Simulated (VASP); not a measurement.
# Zn15Se16 (a cell with a defect) in VASP: further runs, part 2 of 2

VASP 6.6.1.

### Step 3. Relaxation of the atoms, PBE (atoms taken out)

INCAR reads:

```
PREC = Accurate
ENCUT = 520
EDIFF = 1E-6
ISMEAR = 0
SIGMA = 0.01
LREAL = Auto
LASPH = True
NELM = 60
ALGO = Normal
ISIF = 2
LWAVE = False
LCHARG = False
GGA = PE
IBRION = 2
NSW = 80
EDIFFG = -0.025
LUSENCCL = False
```

KPOINTS reads:

```
Automatic mesh
0
Gamma
  2 2 2
  0.5 0.5 0.5
```

POSCAR reads:

```
Zn15Se16
1.0
   -5.7318403866     -5.7318403866      5.7318403866
    5.7318403866     -5.7318403866     -5.7318403866
    5.7318403866      5.7318403866      5.7318403866
Zn Se
15 16
Direct
    0.0041170733      0.4990163992      0.4994456950
    0.4996762731      0.2547904034      0.2504042656
    0.2495265323      0.2549981593      0.5001707257
   -0.0003716492      0.2495954212      0.7535712984
    0.7488761306      0.4985057700      0.7498229702
    0.4991245398      0.4991330685      0.0041986424
    1.0053696550      0.7494757716      0.2498716035
    0.7494821327     -0.0009750258      0.2499190993
    0.4941292389     -0.0060761005      0.4949073145
    0.2489890754     -0.0012765506      0.7500249880
   -0.0001140500      0.0042350308      0.0008293893
    0.7543329868      0.2494408864      0.0001916858
    0.7449387343      0.7444596254      0.4955661788
    0.4953606504      0.7449124081      0.7456423764
    0.2491595902      0.7494235025      0.0047074713
    0.2494011375      0.7426133037      0.2493648907
   -0.0008746944      0.7482524677      0.4989500800
    0.4943485639      0.4994920900      0.2501359074
    0.2499784641      0.4996548000      0.4947252074
    0.0001463112      0.4993310389      0.7502321401
    0.7490870207      0.7493670546      0.7497135319
    0.4982616205      0.7481426374     -0.0006896944
    0.0000973694     -0.0001353222      0.2502770229
    0.7500163854      0.2495982939      0.2500016113
    0.4983861388      0.2484022273      0.4991101128
    0.2494619323      0.2497465864      0.7505731056
    0.0035154098      0.2535383416      0.0036085780
    0.7497878013      0.4993901458      0.0010760149
    0.7487651795     -0.0013701125      0.5005188751
    0.4993391840     -0.0015413894      0.7492835039
    0.2495596677     -0.0001376464      0.0010573300
```

Potentials or basis: VASP PAW PBE potentials, release 64 (Zn, Se).

Command:

```console
cat potpaw_PBE.64/Zn/POTCAR potpaw_PBE.64/Se/POTCAR > POTCAR
mpirun -np 1 vasp_std > vasp.out
```

OUTCAR:

```text
PREC = Accurate
   ENCUT = 520
   EDIFF = 1E-6
   ISMEAR = 0
   LREAL = Auto
   LASPH = True
   NELM = 60
   ISIF = 2
   GGA = PE
   IBRION = 2
   NSW = 80
   EDIFFG = -0.025

 ion  position               nearest neighbor table
   1  0.004  0.499  0.499-  19 2.45  24 2.49  17 2.49  20 2.50
   2  0.500  0.255  0.250-  18 2.45  25 2.50  31 2.50  24 2.50
   3  0.250  0.255  0.500-  19 2.45  25 2.50  23 2.50  26 2.50
   4  1.000  0.250  0.754-  27 2.46  20 2.49  26 2.49  29 2.50
   5  0.749  0.499  0.750-  25 2.49  28 2.49  21 2.49  20 2.49
   6  0.499  0.499  0.004-  18 2.46  26 2.49  22 2.49  28 2.50
   7  0.005  0.749  0.250-  16 2.45  28 2.50  17 2.50  23 2.50
   8  0.749  0.999  0.250-  23 2.48  24 2.49  22 2.49  29 2.49
   9  0.494  0.994  0.495-  16 2.45  30 2.49  29 2.49  25 2.50
  10  0.249  0.999  0.750-  31 2.49  17 2.49  26 2.49  30 2.49
  11  1.000  0.004  0.001-  27 2.45  23 2.49  31 2.49  21 2.50
  12  0.754  0.249  0.000-  27 2.45  28 2.49  24 2.49  30 2.51
[... 509 lines left out ...]

  energy without entropy =      -91.95100591  energy(sigma->0) =      -91.95364508

 E-fermi :   0.9002     XC(G=0):  -9.0424

 val. band max:        0.8938568164   @ k =   0.2500  -0.2500   0.2500
 cond. band min:       0.9372968693   @ k =   0.2500   0.2500   0.2500
 fundamental gap:      0.0434400529
 Fermi energy:         0.9002115776

 k-point     1 :       0.2500    0.2500    0.2500
  band No.  band energies     occupation
      1     -11.5556      2.00000
      2     -11.5556      2.00000
      3     -11.5543      2.00000
      4     -11.4280      2.00000
      5     -11.0784      2.00000
      6     -11.0780      2.00000
[... 601 lines left out ...]
    149       5.1318      0.00000
    150       5.2136      0.00000
 [bands above 150 left out]

------------------------ aborting loop because EDIFF is reached ----------------------------------------

  FORCE on cell =-STRESS in cart. coord.  units (eV):
  Direction    XX          YY          ZZ          XY          YZ          ZX
  --------------------------------------------------------------------------------------
  -------------------------------------------------------------------------------------
  Total       -2.4036254     -2.4002554     -2.2900348     -0.0146217      0.0277879     -0.0716279
  in kB       -5.1125211     -5.1053532     -4.8709134     -0.0311004      0.0591050     -0.1523529
  external PRESSURE =      -5.0295959 kB  Pullay stress =       0.0000000 kB
[... 46 lines left out ...]
  FREE ENERGIE OF THE ION-ELECTRON SYSTEM (eV)
  ---------------------------------------------------
  free  energy   TOTEN  =       -91.9562842524 eV

  energy  without entropy=      -91.9510059051  energy(sigma->0) =      -91.95364508

 reached required accuracy - stopping structural energy minimisation
```

CONTCAR:

```text
Zn15Se16
    1.000000000000000
    -5.7318403866000001   -5.7318403866000001    5.7318403866000001
     5.7318403866000001   -5.7318403866000001   -5.7318403866000001
     5.7318403866000001    5.7318403866000001    5.7318403866000001
  Zn              Se
    15    16
Direct
     0.0053062839953116    0.4992122338571129    0.5002162052795892
     0.5003722092246335    0.2553530201676441    0.2503195542571515
     0.2495855883061922    0.2554070875250944    0.5008453232585395
     0.9987201824200560    0.2486450980344233    0.7544718618614070
     0.7491095655095504    0.4986269282955478    0.7498881595624880
     0.4998461037149048    0.4992967849138988    0.0055126504193159
[... 23 lines left out ...]
     0.4992700500149925    0.9980876740720656    0.7489303059563760
     0.2494934621743720    0.0004734213826169    0.0013145188514796

  0.00000000E+00  0.00000000E+00  0.00000000E+00
  0.00000000E+00  0.00000000E+00  0.00000000E+00
  0.00000000E+00  0.00000000E+00  0.00000000E+00
  0.00000000E+00  0.00000000E+00  0.00000000E+00
  0.00000000E+00  0.00000000E+00  0.00000000E+00
  0.00000000E+00  0.00000000E+00  0.00000000E+00
[... 23 lines left out ...]
  0.00000000E+00  0.00000000E+00  0.00000000E+00
  0.00000000E+00  0.00000000E+00  0.00000000E+00
```

It took 4.6 min on 1 × NVIDIA H100 80GB with 1 thread of Intel Xeon 8481C, shared host; peak memory 1.8 GiB.

Results:

| Quantity | Value |
| --- | --- |
| Free energy | -91.9563 eV |
| Energy gained by relaxing | 0.1 meV/atom |
| Ionic steps | 5 |
| Pressure after relaxing | -0.5 GPa |
| Largest force after relaxing | 0.018 eV/Å |
| Band gap on the k mesh | zero (bands 138 and 139 overlap by 0.04 eV) |

Forces in eV/Å, atoms in the order of the input:
```
Zn  -0.002  0.004  0.004
Zn  -0.006 -0.001  0.004
Zn  -0.001  0.001  0.003
Zn   0.006  0.003  0.006
Zn  -0.001 -0.008 -0.001
Zn  -0.004  0.004  0.009
Zn   0.005  0.000 -0.009
Zn   0.000 -0.006  0.002
Zn   0.003 -0.003 -0.009
Zn   0.002 -0.008  0.001
Zn  -0.002  0.008  0.000
Zn   0.003  0.002  0.002
Zn  -0.004  0.006  0.000
Zn  -0.010  0.002 -0.003
Zn   0.003  0.009  0.001
Se  -0.001 -0.018  0.000
Se   0.002  0.004  0.000
Se   0.003 -0.009 -0.008
Se   0.005 -0.007 -0.002
Se  -0.004 -0.003  0.009
Se   0.006 -0.004 -0.007
Se   0.000  0.003 -0.001
Se  -0.005 -0.003 -0.006
Se  -0.003 -0.003 -0.002
Se  -0.008  0.010  0.001
Se   0.007  0.006  0.004
Se   0.001 -0.012  0.002
Se   0.007  0.013  0.002
Se  -0.002  0.003  0.002
Se  -0.001  0.006 -0.002
Se   0.001  0.003 -0.002
```

The path:
```tsv
step	energy change (eV)	largest force (eV/Å)	pressure (GPa)
1	0.0000	0.0581	-0.43
2	-0.0010	0.0505	-0.44
3	-0.0022	0.0396	-0.46
4	-0.0030	0.0304	-0.48
5	-0.0039	0.0179	-0.50
```

Final structure:
```cif
data_structure
_symmetry_space_group_name_H-M 'P 1'
_symmetry_Int_Tables_number 1
_cell_length_a 9.9278
_cell_length_b 9.9278
_cell_length_c 9.9278
_cell_angle_alpha 109.471
_cell_angle_beta 109.471
_cell_angle_gamma 109.471
_cell_volume 753.26
loop_
_atom_site_label
_atom_site_type_symbol
_atom_site_fract_x
_atom_site_fract_y
_atom_site_fract_z
_atom_site_occupancy
Zn1 Zn 0.00531 0.49921 0.50022 1
Zn2 Zn 0.50037 0.25535 0.25032 1
Zn3 Zn 0.24959 0.25541 0.50085 1
Zn4 Zn 0.99872 0.24865 0.75447 1
Zn5 Zn 0.74911 0.49863 0.74989 1
Zn6 Zn 0.49985 0.49930 0.00551 1
Zn7 Zn 0.00561 0.75002 0.24990 1
Zn8 Zn 0.74927 0.99891 0.24984 1
Zn9 Zn 0.49341 0.99358 0.49406 1
Zn10 Zn 0.24911 0.99880 0.75001 1
Zn11 Zn 0.99891 0.00461 0.99964 1
Zn12 Zn 0.75439 0.24857 0.99919 1
Zn13 Zn 0.74473 0.74374 0.49461 1
Zn14 Zn 0.49406 0.74375 0.74501 1
Zn15 Zn 0.24932 0.74995 0.00548 1
Se1 Se 0.24920 0.74136 0.24961 1
Se2 Se 0.99948 0.74805 0.49868 1
Se3 Se 0.49256 0.49937 0.25019 1
Se4 Se 0.24972 0.49937 0.49262 1
Se5 Se 0.00015 0.49911 0.75055 1
Se6 Se 0.74857 0.74886 0.74912 1
Se7 Se 0.49828 0.74816 0.99979 1
Se8 Se 0.00062 0.00048 0.25040 1
Se9 Se 0.75043 0.24995 0.24989 1
Se10 Se 0.49822 0.24898 0.49893 1
Se11 Se 0.24932 0.24993 0.75086 1
Se12 Se 0.00607 0.25608 0.00645 1
Se13 Se 0.75052 0.49927 0.00107 1
Se14 Se 0.74822 0.99801 0.49981 1
Se15 Se 0.49927 0.99809 0.74893 1
Se16 Se 0.24949 0.00047 0.00131 1
```

Caveat: the k points lie up to 0.39 Å⁻¹ apart; the cell differs from its parent crystal (atoms taken out).

The gap in the log of VASP goes by the Fermi energy; the results here count the filled bands.